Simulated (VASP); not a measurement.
# GaSb (I-4m2) in VASP: further runs

GaSb is run at these levels: PBE; tasks: single point.

All numbers are computed with VASP 6.6.1; they aren't measurements. Logs are shortened: lines on timing, memory, paths and dates and some standing lists are left out, and cuts for length are marked.

### 1 The cell of the first run

It takes space group I-4m2 (No. 119, tetragonal). The conventional cell has a = 5.145 Å, b = 5.145 Å, c = 2.783 Å, α = 90.00°, β = 90.00°, γ = 90.00°. Within 3.5 Å of Ga (site symmetry -4m2) lie 8 Sb at 2.66 to 3.31 Å and 2 Ga at 2.78 Å. Sb (site symmetry -4m2) has 8 Ga at 2.66 to 3.31 Å and 2 Sb at 2.78 Å within 3.5 Å.

### 2 Single point, PBE

INCAR reads:

```
  PREC = Accurate
  ENCUT = 520
  EDIFF = 1E-7
  ISMEAR = 0
  SIGMA = 0.15
  LREAL = F
  LASPH = T
  NELM = 60
  ALGO = Normal
  ISIF = 2
  LWAVE = F
  LCHARG = T
  GGA = PE
  LELF = T
  LVHAR = T
  NBANDS = 16
```

KPOINTS reads:

```
Automatic mesh
0
Gamma
  16 16 16
```

POSCAR reads:

```
GaSb
1.0
   -2.5723000000      2.5723000000      1.3914000000
    2.5723000000     -2.5723000000      1.3914000000
    2.5723000000      2.5723000000     -1.3914000000
Ga Sb
1 1
Direct
    0.2500000000      0.7500000000      0.5000000000
    0.0000000000      0.0000000000      0.0000000000
```

Potentials or basis: VASP PAW PBE potentials, release 64 (Ga_d, Sb).

Command:

```
$ cat potpaw_PBE.64/Ga_d/POTCAR potpaw_PBE.64/Sb/POTCAR > POTCAR
$ mpirun -np 1 vasp_std > vasp.out
```

OUTCAR:

```text
PREC = Accurate
   ENCUT = 520
   EDIFF = 1E-7
   ISMEAR = 0
   LREAL = F
   LASPH = T
   NELM = 60
   ISIF = 2
   GGA = PE

 ion  position               nearest neighbor table
   1  0.250  0.750  0.500-   2 2.66   2 2.66   2 2.66   2 2.66   2 3.31   2 3.31   2 3.31   2 3.31

   2  0.000  0.000  0.000-   1 2.66   1 2.66   1 2.66   1 2.66   1 3.31   1 3.31   1 3.31   1 3.31

  LATTYP: Found a body centered tetragonal cell.
 ALAT       =     5.1446000000
 C/A-ratio  =     0.5409166893

  Lattice vectors:

 A1 = (  -2.5723000000,   2.5723000000,   1.3914000000)
 A2 = (   2.5723000000,  -2.5723000000,   1.3914000000)
 A3 = (   2.5723000000,   2.5723000000,  -1.3914000000)

Analysis of symmetry for initial positions (statically):
=====================================================================
 Subroutine PRICEL returns:
 Original cell was already a primitive cell.

 Routine SETGRP: Setting up the symmetry group for a
 body centered tetragonal supercell.

 Subroutine GETGRP returns: Found  8 space group operations
 (whereof  8 operations were pure point group operations)
 out of a pool of 16 trial point group operations.

The static configuration has the point symmetry D_2d.

Analysis of symmetry for dynamics (positions and initial velocities):
=====================================================================
 Subroutine PRICEL returns:
 Original cell was already a primitive cell.

 Routine SETGRP: Setting up the symmetry group for a
 body centered tetragonal supercell.

 Subroutine GETGRP returns: Found  8 space group operations
 (whereof  8 operations were pure point group operations)
 out of a pool of 16 trial point group operations.

The dynamic configuration has the point symmetry D_2d.

 Subroutine INISYM returns: Found  8 space group operations
 (whereof  8 operations are pure point group operations),
 and found     1 'primitive' translations

----------------------------------------------------------------------------------------

                                     Primitive cell

  volume of cell :      36.8261

  direct lattice vectors                    reciprocal lattice vectors
    -2.572300000  2.572300000  1.391400000     0.000000000  0.194378572  0.359350295
     2.572300000 -2.572300000  1.391400000     0.194378572  0.000000000  0.359350295
     2.572300000  2.572300000 -1.391400000     0.194378572  0.194378572  0.000000000

  length of vectors
     3.894797625  3.894797625  3.894797625     0.408553134  0.408553134  0.274892812

  position of ions in fractional coordinates (direct lattice)
     0.250000000  0.750000000  0.500000000
     0.000000000  0.000000000  0.000000000

  ion indices of the primitive-cell ions
   primitive index   ion index
                 1           1
                 2           2

----------------------------------------------------------------------------------------

 KPOINTS: Automatic mesh

Automatic generation of k-mesh.
 Grid dimensions read from file:
 generate k-points for:   16   16   16

 Generating k-lattice:

  Cartesian coordinates                     Fractional coordinates (reciprocal lattice)
     0.000000000  0.012148661  0.022459393     0.062500000  0.000000000  0.000000000
     0.012148661  0.000000000  0.022459393     0.000000000  0.062500000  0.000000000
     0.012148661  0.012148661  0.000000000     0.000000000  0.000000000  0.062500000

  Length of vectors
     0.025534571  0.025534571  0.017180801

  Shift w.r.t. Gamma in fractional coordinates (k-lattice)
     0.000000000  0.000000000  0.000000000

 Subroutine IBZKPT returns following result:
 ===========================================

 Found    349 irreducible k-points:

 Following reciprocal coordinates:
            Coordinates               Weight
  0.000000  0.000000  0.000000      1.000000
  0.062500  0.000000  0.000000      8.000000
  0.125000  0.000000  0.000000      8.000000
  0.187500  0.000000 -0.000000      8.000000
  0.250000  0.000000  0.000000      8.000000
  0.312500  0.000000  0.000000      8.000000
[... 16 lines left out ...]
 -0.125000  0.062500 -0.000000     16.000000
 -0.062500  0.062500  0.000000      4.000000
 [... further k-points ...]
   k-points           NKPTS =    349   k-points in BZ     NKDIM =    349   number of bands    NBANDS=     16
   number of dos      NEDOS =    301   number of ions     NIONS =      2
   total plane-waves  NPLWV =  27000
   dimension x,y,z NGX =    30 NGY =   30 NGZ =   30
   dimension x,y,z NGXF=    60 NGYF=   60 NGZF=   60
   ions per type =               1   1
   NGX,Y,Z   is equivalent  to a cutoff of  12.81, 12.81, 12.81 a.u.
   NGXF,Y,Z  is equivalent  to a cutoff of  25.61, 25.61, 25.61 a.u.
 SYSTEM =  unknown system
   PREC   = accura    normal or accurate (medium, high low for compatibility)
   ISTART =      0    job   : 0-new  1-cont  2-samecut
   ICHARG =      2    charge: 1-file 2-atom 10-const
   ISPIN  =      1    spin polarized calculation?
   LNONCOLLINEAR =      F non collinear calculations
   LSORBIT =      F    spin-orbit coupling
   LASPH  =      T    aspherical Exc in radial PAW
   ENCUT  =  520.0 eV  38.22 Ry    6.18 a.u.   7.24  7.24  7.24*2*pi/ulx,y,z
   NELM   =     60;   NELMIN=  2; NELMDL= -5     # of ELM steps
   EDIFF  = 0.1E-06   stopping-criterion for ELM
   LREAL  =      F    real-space projection
   EDIFFG = 0.1E-05   stopping-criterion for IOM
   NSW    =      0    number of steps for IOM
   IBRION =     -1    ionic relax: 0-MD 1-quasi-New 2-CG
   NFREE  =      0    steps in history (QN), initial steepest desc. (CG)
   ISIF   =      2    stress and relaxation
   ISYM   =      2    0-nonsym 1-usesym 2-fastsym
   POTIM  = 0.5000    time-step for ionic-motion
   TEBEG  =    0.0;   TEEND  =   0.0 temperature during run
   PSTRESS=    0.0 pullay stress
   NELECT =      18.0000    total number of electrons
   NUPDOWN=      -1.0000    fix difference up-down
   EMIN   =  10.00;   EMAX   =-10.00  energy-range for DOS
   EFERMI =   0.00;   METHOD = LEGACY
   ISMEAR =     0;   SIGMA  =   0.15  broadening in eV -4-tet -1-fermi 0-gaus
   EFERMI_NEDOS =   21; number of points for ismear=-14 and -15
   IALGO  =     38    algorithm
   IMIX   =      4    mixing-type and parameters
     AMIX     =   0.40;   BMIX     =  1.00
     AMIX_MAG =   1.60;   BMIX_MAG =  1.00
  volume/ion in A,a.u.               =      18.41       124.26
  Fermi-wavevector in a.u.,A,eV,Ry     =   1.289577  2.436947 22.626607  1.663009
  Thomas-Fermi vector in A             =   2.421461
   LORBIT       =      0    0 simple, 1 ext, 2 COOP (PROOUT), +10 PAW based schemes
   GGA     = PE    functional components
   LHFCALC =     F    Hartree Fock is set to
   AEXX    =    0.0000 exact exchange contribution
   IVDW    =     0    specifies the selected vdW correction
   LEPSILON=     F    determine dielectric tensor
   LRPA    =     F    only Hartree local field effects (RPA)
 non-spin polarized calculation
 Gauss-broadening in eV      SIGMA  =   0.15
  energy-cutoff  :      520.00
  volume of cell :       36.83
 maximum number of plane-waves:      1021
 NGX is ok and might be reduce to    30

 number of electron      18.0000003 magnetization

 Free energy of the ion-electron system (eV)
  ---------------------------------------------------
  ext. energy  EPLUGINS =         0.00000000
  ---------------------------------------------------
  free energy    TOTEN  =        -6.21882724 eV

  energy without entropy =       -6.21158424  energy(sigma->0) =       -6.21520574

 E-fermi :  10.1008     XC(G=0): -11.5260

 val. band max:       10.0873236338   @ k =  -0.2500  -0.2500   0.0625
 cond. band min:      10.1166538358   @ k =   0.3125   0.0625   0.0000
 fundamental gap:      0.0293302020
 Fermi energy:        10.1007813852

 k-point     1 :       0.0000    0.0000    0.0000
  band No.  band energies     occupation
      1      -5.4146      2.00000
      2      -5.2297      2.00000
      3      -5.2264      2.00000
      4      -5.1007      2.00000
      5      -5.1007      2.00000
      6      -4.2713      2.00000
[... 8 lines left out ...]
     15      21.4622      0.00000
     16      21.5184      0.00000

 k-point     2 :       0.0625    0.0000    0.0000
  band No.  band energies     occupation
      1      -5.4009      2.00000
      2      -5.2276      2.00000
      3      -5.2274      2.00000
      4      -5.1075      2.00000
      5      -5.1074      2.00000
      6      -4.1696      2.00000
[... 8 lines left out ...]
     15      21.0932      0.00000
     16      21.4307      0.00000

 k-point     3 :       0.1250    0.0000    0.0000
  band No.  band energies     occupation
      1      -5.3621      2.00000
      2      -5.2303      2.00000
      3      -5.2215      2.00000
      4      -5.1271      2.00000
      5      -5.1263      2.00000
      6      -3.8636      2.00000
[... 8 lines left out ...]
     15      20.0807      0.00000
     16      20.1561      0.00000

 k-point     4 :       0.1875    0.0000   -0.0000
  band No.  band energies     occupation
      1      -5.3057      2.00000
      2      -5.2342      2.00000
      3      -5.2134      2.00000
      4      -5.1555      2.00000
      5      -5.1534      2.00000
      6      -3.3523      2.00000
[... 8 lines left out ...]
     15      19.0825      0.00000
     16      20.0066      0.00000
[... 324 lines left out ...]
 k-point    22 :      -0.1875    0.0625    0.0000
  band No.  band energies     occupation
      1      -5.3569      2.00000
      2      -5.2365      2.00000
      3      -5.2192      2.00000
      4      -5.1278      2.00000
      5      -5.1251      2.00000
      6      -3.7387      2.00000
[... 8 lines left out ...]
     15      20.0902      0.00000
     16      20.7004      0.00000

 k-point    23 :      -0.1250    0.0625   -0.0000
  band No.  band energies     occupation
      1      -5.3966      2.00000
      2      -5.2316      2.00000
      3      -5.2258      2.00000
      4      -5.1080      2.00000
      5      -5.1064      2.00000
      6      -4.0876      2.00000
[... 8 lines left out ...]
     15      21.2834      0.00000
     16      21.7285      0.00000

 k-point    24 :      -0.0625    0.0625    0.0000
  band No.  band energies     occupation
      1      -5.4122      2.00000
      2      -5.2288      2.00000
      3      -5.2285      2.00000
      4      -5.1010      2.00000
      5      -5.1001      2.00000
      6      -4.2307      2.00000
[... 8 lines left out ...]
     15      21.5493      0.00000
     16      21.6107      0.00000

 [... further k-points ...]
[... 5 lines left out ...]
  --------------------------------------------------------------------------------------
  -------------------------------------------------------------------------------------
  Total        5.7496643      5.7496643      7.3943702      0.0000000      0.0000000      0.0000000
  in kB      250.1484660    250.1484660    321.7040615      0.0000000      0.0000000      0.0000000
  external PRESSURE =     274.0003312 kB  Pullay stress =       0.0000000 kB

 VOLUME and BASIS-vectors are now :
 -----------------------------------------------------------------------------
  energy-cutoff  :      520.00
  volume of cell :       36.83
      direct lattice vectors                 reciprocal lattice vectors
    -2.572300000  2.572300000  1.391400000     0.000000000  0.194378572  0.359350295
     2.572300000 -2.572300000  1.391400000     0.194378572  0.000000000  0.359350295
     2.572300000  2.572300000 -1.391400000     0.194378572  0.194378572  0.000000000

 POSITION                                       TOTAL-FORCE (eV/Angst)
 -----------------------------------------------------------------------------------
      2.57230      0.00000      0.69570        -0.000000     -0.000000     -0.000000
      0.00000      0.00000      0.00000         0.000000      0.000000      0.000000
 -----------------------------------------------------------------------------------
    total drift:                                0.000000     -0.000000      0.000000

  FREE ENERGIE OF THE ION-ELECTRON SYSTEM (eV)
  ---------------------------------------------------
  free  energy   TOTEN  =        -6.2188272415 eV

  energy  without entropy=       -6.2115842432  energy(sigma->0) =       -6.21520574
```

Run time: 2.1 min. Hardware: 1 thread of AMD EPYC 9R45 (Zen 5), shared host; peak memory 0.32 GiB.

What came out:

```yaml
Free_energy: -6.2188 eV
Pressure: 27.4 GPa
Band_gap_on_the_k_mesh: zero (bands 9 and 10 overlap by 5.99 eV)
```

Stress tensor (GPa, compression positive):
```
25.01  0.00  0.00
 0.00 25.01  0.00
 0.00  0.00 32.17
```

Caveat: the stress differs along the axes, from 25 to 32 GPa; spin-orbit coupling is left out, which moves the levels of the heavy elements.

### 3 Single point, PBE

This run uses another cell than the first one, of 19.25 Å³/atom.

INCAR reads:

```
ALGO = Normal
EDIFF = 1E-6
ENCUT = 520
GGA = PE
ISIF = 2
ISMEAR = 0
LASPH = True
LCHARG = False
LREAL = False
LWAVE = False
NBANDS = 16
NELM = 80
PREC = Accurate
SIGMA = 0.15
```

KPOINTS reads:

```
k-points
0
Gamma
  16 16 16
```

POSCAR reads:

```
GaSb
1.0
   -2.5723000000      2.5723000000      1.4546500000
    2.5723000000     -2.5723000000      1.4546500000
    2.5723000000      2.5723000000     -1.4546500000
Ga Sb
1 1
Direct
    0.2500000000      0.7500000000      0.5000000000
    0.0000000000      0.0000000000      0.0000000000
```

Potentials or basis: VASP PAW PBE potentials, release 64 (Ga_d, Sb).

Command:

```
$ cat potpaw_PBE.64/Ga_d/POTCAR potpaw_PBE.64/Sb/POTCAR > POTCAR
$ mpirun -np 1 vasp_std > vasp.out
```

OUTCAR:

```text
EDIFF = 1E-6
   ENCUT = 520
   GGA = PE
   ISIF = 2
   ISMEAR = 0
   LASPH = True
   LREAL = False
   NELM = 80
   PREC = Accurate

 ion  position               nearest neighbor table
   1  0.250  0.750  0.500-   2 2.67   2 2.67   2 2.67   2 2.67
   2  0.000  0.000  0.000-   1 2.67   1 2.67   1 2.67   1 2.67

  LATTYP: Found a body centered tetragonal cell.
 ALAT       =     5.1446000000
 C/A-ratio  =     0.5655055787

  Lattice vectors:

 A1 = (  -2.5723000000,   2.5723000000,   1.4546500000)
 A2 = (   2.5723000000,  -2.5723000000,   1.4546500000)
 A3 = (   2.5723000000,   2.5723000000,  -1.4546500000)

Analysis of symmetry for initial positions (statically):
=====================================================================
 Subroutine PRICEL returns:
 Original cell was already a primitive cell.

 Routine SETGRP: Setting up the symmetry group for a
 body centered tetragonal supercell.

 Subroutine GETGRP returns: Found  8 space group operations
 (whereof  8 operations were pure point group operations)
 out of a pool of 16 trial point group operations.

The static configuration has the point symmetry D_2d.

[... 162 lines left out ...]

 val. band max:        9.4121287398   @ k =  -0.1250  -0.2500   0.1250
 cond. band min:       9.4427732037   @ k =   0.4375   0.4375   0.0625
 fundamental gap:      0.0306444639
 Fermi energy:         9.4305144928

 k-point     1 :       0.0000    0.0000    0.0000
  band No.  band energies     occupation
      1      -5.9349      2.00000
      2      -5.7996      2.00000
      3      -5.7991      2.00000
      4      -5.7077      2.00000
      5      -5.7077      2.00000
      6      -4.4422      2.00000
[... 433 lines left out ...]
      3      -5.7982      2.00000
      4      -5.7079      2.00000
      5      -5.7070      2.00000
      6      -4.4010      2.00000
[... 8 lines left out ...]
     15      20.3662      0.00000
     16      20.9638      0.00000

 [... further k-points ...]

------------------------ aborting loop because EDIFF is reached ----------------------------------------

  FORCE on cell =-STRESS in cart. coord.  units (eV):
  Direction    XX          YY          ZZ          XY          YZ          ZX
  --------------------------------------------------------------------------------------
  -------------------------------------------------------------------------------------
  Total        4.9013573      4.9013573      4.8536207      0.0000000      0.0000000      0.0000000
  in kB      203.9694892    203.9694892    201.9829356      0.0000000      0.0000000      0.0000000
  external PRESSURE =     203.3073046 kB  Pullay stress =       0.0000000 kB

 VOLUME and BASIS-vectors are now :
 -----------------------------------------------------------------------------
  energy-cutoff  :      520.00
  volume of cell :       38.50
      direct lattice vectors                 reciprocal lattice vectors
    -2.572300000  2.572300000  1.454650000     0.000000000  0.194378572  0.343725295
     2.572300000 -2.572300000  1.454650000     0.194378572  0.000000000  0.343725295
     2.572300000  2.572300000 -1.454650000     0.194378572  0.194378572  0.000000000

 POSITION                                       TOTAL-FORCE (eV/Angst)
 -----------------------------------------------------------------------------------
      2.57230      0.00000      0.72732         0.000000     -0.000000     -0.000000
      0.00000      0.00000      0.00000        -0.000000      0.000000      0.000000
 -----------------------------------------------------------------------------------
    total drift:                                0.000000     -0.000000      0.000000

  FREE ENERGIE OF THE ION-ELECTRON SYSTEM (eV)
  ---------------------------------------------------
  free  energy   TOTEN  =        -6.4897427191 eV

  energy  without entropy=       -6.4825864343  energy(sigma->0) =       -6.48616458
```

OSZICAR:

```text
N       E                     dE             d eps       ncg     rms          rms(c)
DAV:   1     0.855312253553E+02    0.85531E+02   -0.82507E+03 11232   0.160E+03
DAV:   2    -0.486539664278E+00   -0.86018E+02   -0.82888E+02 13224   0.326E+02
DAV:   3    -0.642079199225E+01   -0.59343E+01   -0.59088E+01 13232   0.639E+01
DAV:   4    -0.651570010063E+01   -0.94908E-01   -0.94886E-01 14120   0.889E+00
DAV:   5    -0.651785538530E+01   -0.21553E-02   -0.21552E-02 13744   0.121E+00    0.349E+00
DAV:   6    -0.649603822446E+01    0.21817E-01   -0.38888E-02 14792   0.412E+00    0.203E+00
DAV:   7    -0.648996244336E+01    0.60758E-02   -0.12459E-02 15944   0.155E+00    0.295E-01
DAV:   8    -0.648974575758E+01    0.21669E-03   -0.18108E-03 15184   0.643E-01    0.397E-02
DAV:   9    -0.648974197572E+01    0.37819E-05   -0.93393E-05 13512   0.757E-02    0.194E-02
DAV:  10    -0.648974271912E+01   -0.74340E-06   -0.88909E-06 14440   0.224E-02
   1 F= -.64897427E+01 E0= -.64861646E+01  d E =-.715628E-02
```

Wall time 94 s (1 thread of AMD EPYC 9R45 (Zen 5), shared host); peak memory 0.32 GiB.

Results:

| Quantity | Value |
| --- | --- |
| Free energy | -6.4897 eV |
| Pressure | 20.3 GPa |
| Band gap on the k mesh | zero (bands 9 and 10 overlap by 6.07 eV) |

Stress tensor (GPa, compression positive):
```
20.40  0.00  0.00
 0.00 20.40  0.00
 0.00  0.00 20.20
```

Levels at points of the mesh, in eV from the Fermi level:
```
           k point  band 7  band 8  band 9  band 10  band 11  band 12
(0.00, 0.00, 0.00)   -2.63   -2.63   -2.48     2.85     6.91     8.25
(0.50, 0.00, 0.00)   -6.85   -2.66   -1.94    -1.49     2.00     3.80
(0.50, 0.50, 0.00)   -9.63   -0.14    1.64     2.51     2.56     5.86
(0.50, 0.50, 0.50)   -6.76   -6.51   -6.51     4.51     5.77    12.70
```

Caveat: the cell stands under pressure; spin-orbit coupling is left out, which moves the levels of the heavy elements.

(Part 1 of 2 ends here.)

The gap in the log of VASP goes by the Fermi energy; the results here count the filled bands.